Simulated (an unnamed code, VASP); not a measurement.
## InP: VASP beside the unnamed code

The input INCAR:

```
  PREC = Accurate
  ENCUT = 500
  EDIFF = 1E-6
  ISMEAR = 0
  SIGMA = 0.01
  LREAL = False
  LASPH = True
  NELM = 120
  ALGO = Normal
  ISIF = 2
  LWAVE = False
  LCHARG = True
  GGA = PS
  LELF = True
  LVHAR = True
  NBANDS = 16
  GGA_COMPAT = False
```

The input KPOINTS:

```
regular mesh
0
Gamma
  10 10 10
```

Contents of POSCAR:

```
InP
1.0
    0.0000000000      2.9394336340      2.9394336340
    2.9394336340      0.0000000000      2.9394336340
    2.9394336340      2.9394336340      0.0000000000
In P
1 1
Direct
    0.0000000000      0.0000000000      0.0000000000
    0.2500000000      0.2500000000      0.2500000000
```

Input for the unnamed code:

```yaml
crystal:
  lattice:
    - [0.0, 2.939433634, 2.939433634]
    - [2.939433634, 0.0, 2.939433634]
    - [2.939433634, 2.939433634, 0.0]
  atoms:
    - { symbol: In, position: [0.0, 0.0, 0.0] }
    - { symbol: P, position: [0.25, 0.25, 0.25] }
basis:
  ecutwfc: 600.0
kpoints:
  mp_grid: { grid: [10, 10, 10] }
  band_path:
    path:
      - [0.0, 0.0, 0.0]
      - [0.0, 0.0, 0.0]
      - [0.0, 0.0, 0.0]
      - [0.0, 0.0, 0.0]
      - [0.0, 0.0, 0.0]
      - [0.0, 0.0, 0.0]
      - [0.0, 0.0, 0.0]
      - [0.0, 0.0, 0.0]
      - [0.0, 0.0, 0.0]
      - [0.0, 0.0, 0.0]
      - [0.0, 0.0, 0.0]
      - [0.0, 0.0, 0.0]
      - [0.0, 0.0, 0.0]
      - [0.0, 0.0, 0.0]
      - [0.0, 0.0, 0.0]
      - [0.0, 0.0, 0.0]
      - [0.0, 0.0, 0.0]
      - [0.0, 0.0, 0.0]
      - [0.0, 0.0, 0.0]
      - [0.0, 0.0, 0.0]
      - [0.0, 0.0, 0.0]
      - [0.0, 0.0, 0.0]
      - [0.0, 0.0, 0.0]
      - [0.0, 0.0, 0.0]
      - [0.0, 0.0, 0.0]
      - [0.0, 0.0, 0.0]
      - [0.3, 0.3, 0.0]
      - [0.3166666667, 0.3166666667, 0.0]
      - [0.3333333333, 0.3333333333, 0.0]
      - [0.35, 0.35, 0.0]
      - [0.3666666667, 0.3666666667, 0.0]
      - [0.3833333333, 0.3833333333, 0.0]
      - [0.4, 0.4, 0.0]
      - [0.4166666667, 0.4166666667, 0.0]
      - [0.4333333333, 0.4333333333, 0.0]
      - [0.45, 0.45, 0.0]
      - [0.4666666667, 0.4666666667, 0.0]
      - [0.4833333333, 0.4833333333, 0.0]
      - [0.5, 0.5, 0.0]
      - [0.5, 0.5, 0.5]
      - [0.5, 0.5, 0.5]
      - [0.5, 0.5, 0.5]
      - [0.5, 0.5, 0.5]
      - [0.5, 0.5, 0.5]
      - [0.5, 0.5, 0.5]
      - [0.5, 0.5, 0.5]
      - [0.5, 0.5, 0.5]
      - [0.5, 0.5, 0.5]
      - [0.5, 0.5, 0.5]
      - [0.5, 0.5, 0.5]
      - [0.5, 0.5, 0.5]
      - [0.5, 0.5, 0.5]
    npoints: 1
hamiltonian:
  xc: pbesol
  pseudopotentials: { kind: paw, paw: { folder: soft_1 } }
scf:
  occupations: { method: fixed }
  n_extra_bands: 5
output:
  eigenvalues: true
```

Alike in both runs: task single point; functional PBEsol; k mesh 10 × 10 × 10; no spin polarisation.

|  | VASP | unnamed code |
| --- | --- | --- |
| version | VASP 6.6.1 | unnamed code |
| potentials or method | VASP PAW PBE potentials, release 64 (In_d, P) | scalar-relativistic, plane waves, PAW |
| plane-wave cutoff (eV) | 500 | 600 |
| occupations | gaussian, width 0.01 eV | fixed |
| valence electrons in the cell | 18 | 18 |

VASP gave:

* gap on the k mesh at the Fermi level (eV): 0.57
* least direct gap on the mesh (eV): 0.57

Q: Estimate the unnamed code's values.

A: gap on the k mesh at the Fermi level (eV): 0.56; least direct gap on the mesh (eV): 0.56.

VASP's potentials were made for PBE, not for PBEsol, and the unnamed code warns of the same on its side.

Time and hardware:

|  | VASP | unnamed code |
| --- | --- | --- |
| wall time | not given | 3.3 s |
| run on | 1 core | 2 threads |
| processor | Intel Xeon Platinum 8259CL (Skylake/Cascade Lake) | Intel Xeon at 2.3 GHz |
| launch command | `mpirun -np 1 vasp_std > vasp.out` | `dft run input.yaml --threads 2 --pin off --max-ram 6144MiB --backend cpu --events-out ev --progress --plain --runs-dir out` |

Each run was timed once on a host shared with other jobs, which can slow it. A run may also have computed things that aren't shown. The unnamed code was a development build.
